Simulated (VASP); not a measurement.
# TlAg3Te2 (Cmmm) in VASP: electric field gradients with PBE

Aim: the electric field gradients of TlAg3Te2 with PBE.

Program: VASP 6.6.1. These are calculated values, not measurements. Logs are shortened: lines on timing, memory, paths and dates and some standing lists are left out, and cuts for length are marked.

### 1 The cell of the first run

It takes space group Cmmm (No. 65, orthorhombic). The conventional cell has a = 4.600 Å, b = 15.450 Å, c = 4.760 Å, α = 90.00°, β = 90.00°, γ = 90.00°. Within 4.0 Å of Tl (site symmetry mmm) lie 4 Te at 3.06 Å and 8 Ag at 3.31 to 3.67 Å. Within 4.0 Å of Ag (site symmetry mmm) lie 4 Te at 3.00 Å and 4 Tl at 3.31 Å and 4 Ag at 3.72 Å. Within 4.0 Å of Ag (site symmetry m2m) lie 4 Ag at 3.05 to 3.72 Å and 6 Te at 3.44 to 3.78 Å and 2 Tl at 3.67 Å. Te (site symmetry m2m) has 8 Ag at 3.00 to 3.78 Å and 2 Tl at 3.06 Å and 1 Te at 3.86 Å within 4.0 Å.

### 2 Electric field gradients, PBE

Input file INCAR:

```
PREC = Accurate
ENCUT = 520
EDIFF = 1E-8
ISMEAR = -1
SIGMA = 0.03
LREAL = False
LASPH = True
NELM = 80
ALGO = Normal
ISIF = 2
LWAVE = False
LCHARG = False
GGA = PE
LEFG = True
NBANDS = 38
```

Input file KPOINTS:

```
Automatic mesh
0
Gamma
  7 7 7
```

Input file POSCAR:

```
TlAg3Te2
1.0
    2.3000000000     -7.7250000000      0.0000000000
    2.3000000000      7.7250000000      0.0000000000
    0.0000000000      0.0000000000      4.7600000000
Tl Ag Te
1 3 2
Direct
    0.0000000000      0.0000000000      0.0000000000
    0.5000000000      0.5000000000      0.5000000000
    0.3150000000      0.6850000000      0.0000000000
    0.6850000000      0.3150000000      0.0000000000
    0.1250000000      0.8750000000      0.5000000000
    0.8750000000      0.1250000000      0.5000000000
```

Potentials or basis: VASP PAW PBE potentials, release 64 (Tl_d, Ag, Te).

Command:

```
cat potpaw_PBE.64/Tl_d/POTCAR potpaw_PBE.64/Ag/POTCAR potpaw_PBE.64/Te/POTCAR > POTCAR
mpirun -np 1 vasp_std > vasp.out
```

OUTCAR:

```text
PREC = Accurate
   ENCUT = 520
   EDIFF = 1E-8
   ISMEAR = -1
   LREAL = False
   LASPH = True
   NELM = 80
   ISIF = 2
   GGA = PE

 ion  position               nearest neighbor table
   1  0.000  0.000  0.000-   5 3.06   6 3.06   5 3.06   6 3.06   2 3.31   2 3.31   2 3.31   2 3.31
                             4 3.67   3 3.67   4 3.67   3 3.67
   2  0.500  0.500  0.500-   5 3.00   6 3.00   5 3.00   6 3.00   1 3.31   1 3.31   1 3.31   1 3.31

   3  0.315  0.685  0.000-   4 3.05   4 3.05   6 3.44   6 3.44   6 3.44   6 3.44   1 3.67   1 3.67

   4  0.685  0.315  0.000-   3 3.05   3 3.05   5 3.44   5 3.44   5 3.44   5 3.44   1 3.67   1 3.67

   5  0.125  0.875  0.500-   2 3.00   2 3.00   1 3.06   1 3.06   4 3.44   4 3.44   4 3.44   4 3.44

   6  0.875  0.125  0.500-   2 3.00   2 3.00   1 3.06   1 3.06   3 3.44   3 3.44   3 3.44   3 3.44

  LATTYP: Found a base centered orthorhombic cell.
 ALAT       =     4.6000000000
 B/A-ratio  =     3.3586956522
 C/A-ratio  =     1.0347826087

  Lattice vectors:

 A1 = (   2.3000000000,  -7.7250000000,   0.0000000000)
 A2 = (   2.3000000000,   7.7250000000,   0.0000000000)
 A3 = (   0.0000000000,   0.0000000000,   4.7600000000)

Analysis of symmetry for initial positions (statically):
=====================================================================
 Subroutine PRICEL returns:
 Original cell was already a primitive cell.

 Routine SETGRP: Setting up the symmetry group for a
 base centered orthorhombic supercell.

 Subroutine GETGRP returns: Found  8 space group operations
 (whereof  8 operations were pure point group operations)
 out of a pool of  8 trial point group operations.

The static configuration has the point symmetry D_2h.

Analysis of symmetry for dynamics (positions and initial velocities):
=====================================================================
 Subroutine PRICEL returns:
 Original cell was already a primitive cell.

 Routine SETGRP: Setting up the symmetry group for a
 base centered orthorhombic supercell.

 Subroutine GETGRP returns: Found  8 space group operations
 (whereof  8 operations were pure point group operations)
 out of a pool of  8 trial point group operations.

The dynamic configuration has the point symmetry D_2h.

 Subroutine INISYM returns: Found  8 space group operations
 (whereof  8 operations are pure point group operations),
 and found     1 'primitive' translations

----------------------------------------------------------------------------------------

                                     Primitive cell

  volume of cell :     169.1466

  direct lattice vectors                    reciprocal lattice vectors
     2.300000000 -7.725000000  0.000000000     0.217391304 -0.064724919  0.000000000
     2.300000000  7.725000000  0.000000000     0.217391304  0.064724919  0.000000000
     0.000000000  0.000000000  4.760000000     0.000000000  0.000000000  0.210084034

  length of vectors
     8.060125619  8.060125619  4.760000000     0.226822165  0.226822165  0.210084034

  position of ions in fractional coordinates (direct lattice)
     0.000000000  0.000000000  0.000000000
     0.500000000  0.500000000  0.500000000
     0.315000000  0.685000000  0.000000000
     0.685000000  0.315000000  0.000000000
     0.125000000  0.875000000  0.500000000
     0.875000000  0.125000000  0.500000000

  ion indices of the primitive-cell ions
   primitive index   ion index
                 1           1
                 2           2
                 3           3
                 4           4
                 5           5
                 6           6

----------------------------------------------------------------------------------------

 KPOINTS: Automatic mesh

Automatic generation of k-mesh.
 Grid dimensions read from file:
 generate k-points for:    7    7    7

 Generating k-lattice:

  Cartesian coordinates                     Fractional coordinates (reciprocal lattice)
     0.031055901 -0.009246417  0.000000000     0.142857143 -0.000000000  0.000000000
     0.031055901  0.009246417  0.000000000    -0.000000000  0.142857143  0.000000000
     0.000000000  0.000000000  0.030012005     0.000000000  0.000000000  0.142857143

  Length of vectors
     0.032403166  0.032403166  0.030012005

  Shift w.r.t. Gamma in fractional coordinates (k-lattice)
     0.000000000  0.000000000  0.000000000

 Subroutine IBZKPT returns following result:
 ===========================================

 Found     64 irreducible k-points:

 Following reciprocal coordinates:
            Coordinates               Weight
  0.000000  0.000000  0.000000      1.000000
  0.142857 -0.000000  0.000000      4.000000
  0.285714  0.000000  0.000000      4.000000
  0.428571  0.000000  0.000000      4.000000
  0.142857  0.142857  0.000000      2.000000
  0.285714  0.142857  0.000000      4.000000
[... 16 lines left out ...]
  0.428571  0.142857  0.142857      8.000000
 -0.428571  0.142857  0.142857      8.000000
 [... further k-points ...]
   k-points           NKPTS =     64   k-points in BZ     NKDIM =     64   number of bands    NBANDS=     38
   number of dos      NEDOS =    301   number of ions     NIONS =      6
   total plane-waves  NPLWV = 129600
   dimension x,y,z NGX =    60 NGY =   60 NGZ =   36
   dimension x,y,z NGXF=   120 NGYF=  120 NGZF=   72
   ions per type =               1   3   2
   NGX,Y,Z   is equivalent  to a cutoff of  12.38, 12.38, 12.57 a.u.
   NGXF,Y,Z  is equivalent  to a cutoff of  24.75, 24.75, 25.15 a.u.
 SYSTEM =  unknown system
   PREC   = accura    normal or accurate (medium, high low for compatibility)
   ISTART =      0    job   : 0-new  1-cont  2-samecut
   ICHARG =      2    charge: 1-file 2-atom 10-const
   ISPIN  =      1    spin polarized calculation?
   LNONCOLLINEAR =      F non collinear calculations
   LSORBIT =      F    spin-orbit coupling
   LASPH  =      T    aspherical Exc in radial PAW
   ENCUT  =  520.0 eV  38.22 Ry    6.18 a.u.  14.99 14.99  8.85*2*pi/ulx,y,z
   NELM   =     80;   NELMIN=  2; NELMDL= -5     # of ELM steps
   EDIFF  = 0.1E-07   stopping-criterion for ELM
   LREAL  =      F    real-space projection
   EDIFFG = 0.1E-06   stopping-criterion for IOM
   NSW    =      0    number of steps for IOM
   IBRION =     -1    ionic relax: 0-MD 1-quasi-New 2-CG
   NFREE  =      0    steps in history (QN), initial steepest desc. (CG)
   ISIF   =      2    stress and relaxation
   ISYM   =      2    0-nonsym 1-usesym 2-fastsym
   POTIM  = 0.5000    time-step for ionic-motion
   TEBEG  =    0.0;   TEEND  =   0.0 temperature during run
   PSTRESS=    0.0 pullay stress
   NELECT =      58.0000    total number of electrons
   NUPDOWN=      -1.0000    fix difference up-down
   EMIN   =  10.00;   EMAX   =-10.00  energy-range for DOS
   EFERMI =   0.00;   METHOD = LEGACY
   ISMEAR =    -1;   SIGMA  =   0.03  broadening in eV -4-tet -1-fermi 0-gaus
   EFERMI_NEDOS =   21; number of points for ismear=-14 and -15
   IALGO  =     38    algorithm
   IMIX   =      4    mixing-type and parameters
     AMIX     =   0.40;   BMIX     =  1.00
     AMIX_MAG =   1.60;   BMIX_MAG =  1.00
  volume/ion in A,a.u.               =      28.19       190.24
  Fermi-wavevector in a.u.,A,eV,Ry     =   1.145855  2.165352 17.864234  1.312984
  Thomas-Fermi vector in A             =   2.282542
   LORBIT       =      0    0 simple, 1 ext, 2 COOP (PROOUT), +10 PAW based schemes
   GGA     = PE    functional components
   LHFCALC =     F    Hartree Fock is set to
   AEXX    =    0.0000 exact exchange contribution
   IVDW    =     0    specifies the selected vdW correction
   LEPSILON=     F    determine dielectric tensor
   LRPA    =     F    only Hartree local field effects (RPA)
 non-spin polarized calculation
  energy-cutoff  :      520.00
  volume of cell :      169.15
 maximum number of plane-waves:      4589
   NGX = 29   NGY = 29   NGZ = 17

 number of electron      58.0000000 magnetization

 Free energy of the ion-electron system (eV)
  ---------------------------------------------------
  ext. energy  EPLUGINS =         0.00000000
  ---------------------------------------------------
  free energy    TOTEN  =       -15.05480589 eV

  energy without entropy =      -15.04346137  energy(sigma->0) =      -15.04913363

 E-fermi :   5.2841     XC(G=0):  -9.7415

 val. band max:        5.2825844653   @ k =   0.4286   0.2857   0.1429
 cond. band min:       5.2885952691   @ k =   0.1429  -0.0000   0.4286
 fundamental gap:      0.0060108038
 Fermi energy:         5.2840793550

 k-point     1 :       0.0000    0.0000    0.0000
  band No.  band energies     occupation
      1      -6.6718      2.00000
      2      -5.9075      2.00000
      3      -5.8181      2.00000
      4      -5.8042      2.00000
      5      -5.7725      2.00000
      6      -5.5414      2.00000
[... 30 lines left out ...]
     37      11.2653      0.00000
     38      11.2813      0.00000

 k-point     2 :       0.1429   -0.0000    0.0000
  band No.  band energies     occupation
      1      -6.6323      2.00000
      2      -5.9066      2.00000
      3      -5.8172      2.00000
      4      -5.7998      2.00000
      5      -5.7761      2.00000
      6      -5.5100      2.00000
[... 30 lines left out ...]
     37      10.3760      0.00000
     38      10.6784      0.00000

 k-point     3 :       0.2857    0.0000    0.0000
  band No.  band energies     occupation
      1      -6.5442      2.00000
      2      -5.9047      2.00000
      3      -5.8152      2.00000
      4      -5.7909      2.00000
      5      -5.7840      2.00000
      6      -5.4399      2.00000
[... 30 lines left out ...]
     37      10.4565      0.00000
[... 781 lines left out ...]
 k-point    23 :       0.4286    0.1429    0.1429
  band No.  band energies     occupation
      1      -6.3864      2.00000
      2      -6.0781      2.00000
      3      -5.8224      2.00000
      4      -5.7894      2.00000
      5      -5.7811      2.00000
      6      -5.3345      2.00000
[... 30 lines left out ...]
     37      10.5868      0.00000
     38      11.1319      0.00000

 k-point    24 :      -0.4286    0.1429    0.1429
  band No.  band energies     occupation
      1      -6.4429      2.00000
      2      -6.0841      2.00000
      3      -5.8215      2.00000
      4      -5.7861      2.00000
      5      -5.7829      2.00000
      6      -5.4162      2.00000
[... 30 lines left out ...]
     37      10.5549      0.00000
     38      11.0246      0.00000

 [... further k-points ...]
[... 5 lines left out ...]
  --------------------------------------------------------------------------------------
  -------------------------------------------------------------------------------------
  Total       -5.6246490     -0.0891172      0.2578239     -0.0000000      0.0000000      0.0000000
  in kB      -53.2773652     -0.8441293      2.4421400     -0.0000000      0.0000000      0.0000000
  external PRESSURE =     -17.2264515 kB  Pullay stress =       0.0000000 kB

 VOLUME and BASIS-vectors are now :
 -----------------------------------------------------------------------------
  energy-cutoff  :      520.00
  volume of cell :      169.15
      direct lattice vectors                 reciprocal lattice vectors
     2.300000000 -7.725000000  0.000000000     0.217391304 -0.064724919  0.000000000
     2.300000000  7.725000000  0.000000000     0.217391304  0.064724919  0.000000000
     0.000000000  0.000000000  4.760000000     0.000000000  0.000000000  0.210084034

 POSITION                                       TOTAL-FORCE (eV/Angst)
 -----------------------------------------------------------------------------------
      0.00000      0.00000      0.00000        -0.000000     -0.000000     -0.000000
      2.30000      0.00000      2.38000         0.000000     -0.000000     -0.000000
      2.30000      2.85825      0.00000        -0.000000      0.221373      0.000000
      2.30000     -2.85825      0.00000        -0.000000     -0.221373     -0.000000
      2.30000      5.79375      2.38000        -0.000000     -1.371963     -0.000000
      2.30000     -5.79375      2.38000        -0.000000      1.371963     -0.000000
 -----------------------------------------------------------------------------------
    total drift:                                0.000000      0.000000      0.000000

  FREE ENERGIE OF THE ION-ELECTRON SYSTEM (eV)
  ---------------------------------------------------
  free  energy   TOTEN  =       -15.0548058921 eV

  energy  without entropy=      -15.0434613675  energy(sigma->0) =      -15.04913363

 Electric field gradients (V/A^2)
---------------------------------------------------------------------
 ion       V_xx      V_yy      V_zz      V_xy      V_xz      V_yz
---------------------------------------------------------------------
   1     183.119   -35.174  -147.945    -0.000    -0.000     0.000
   2     -48.948   -27.847    76.795    -0.000    -0.000     0.000
   3     -11.362    13.457    -2.095     0.000     0.000    -0.000
   4     -11.362    13.457    -2.095     0.000     0.000     0.000
   5      95.271  -157.575    62.304    -0.000    -0.000    -0.000
   6      95.271  -157.575    62.304    -0.000    -0.000     0.000
---------------------------------------------------------------------

 Electric field gradients after diagonalization (V/A^2)
 (convention: |V_zz| > |V_xx| > |V_yy|)
----------------------------------------------------------------------
 ion       V_xx      V_yy      V_zz     asymmetry (V_yy - V_xx)/ V_zz
----------------------------------------------------------------------
   1    -147.945   -35.174   183.119       0.616
   2     -48.948   -27.847    76.795       0.275
   3     -11.362    -2.095    13.457       0.689
   4     -11.362    -2.095    13.457       0.689
   5      95.271    62.304  -157.575       0.209
   6      95.271    62.304  -157.575       0.209
----------------------------------------------------------------------

           NMR quadrupolar parameters

 Cq : quadrupolar parameter    Cq=e*Q*V_zz/h
 eta: asymmetry parameters     (V_yy - V_xx)/ V_zz
 Q  : nuclear electric quadrupole moment in mb (millibarn)
----------------------------------------------------------------------
 ion       Cq(MHz)       eta       Q (mb)
----------------------------------------------------------------------
   1       0.443       0.616       1.000
   2       0.186       0.275       1.000
   3       0.033       0.689       1.000
   4       0.033       0.689       1.000
   5      -0.381       0.209       1.000
   6      -0.381       0.209       1.000
----------------------------------------------------------------------
```

Run time: 8 min. Hardware: 1 thread of Intel Xeon Platinum 8259CL at 2.50GHz (Skylake/Cascade Lake), shared host; peak memory 0.6 GiB.

What came out:

```
Free energy                             : -15.0548 eV
Pressure                                : -1.7 GPa
Largest force                           : 1.372 eV/Å
Band gap on the k mesh                  : zero (bands 29 and 30 overlap by 0.55 eV)
Largest electric field gradient by atom : Tl +183.1; Ag +76.8, +13.5 (each value once); Te -157.6 V/Å²
```

Forces in eV/Å, atoms in the order of the input:
```
Tl   0.000  0.000  0.000
Ag   0.000  0.000  0.000
Ag   0.000  0.221  0.000
Ag   0.000 -0.221  0.000
Te   0.000 -1.372  0.000
Te   0.000  1.372  0.000
```

Stress tensor (GPa, compression positive):
```
-5.33  0.00  0.00
 0.00 -0.08  0.00
 0.00  0.00  0.24
```

Electric field gradients, principal values (V/Å²):
```csv
atom,least,middle,greatest (by size)
1 Tl,-35.174,-147.945,183.119
2 Ag,-27.847,-48.948,76.795
3 Ag,-2.095,-11.362,13.457
4 Ag,-2.095,-11.362,13.457
5 Te,62.304,95.271,-157.575
6 Te,62.304,95.271,-157.575
```

Caveat: the stress differs along the axes, from -5 to 0 GPa; without QUAD_EFG the Cq values of the log hold for a quadrupole moment of 1 mb, not for the nuclei; spin-orbit coupling is left out, which moves the levels of the heavy elements; forces of over 1 eV/Å act on the atoms, so gaps and moduli don't describe the material at rest.
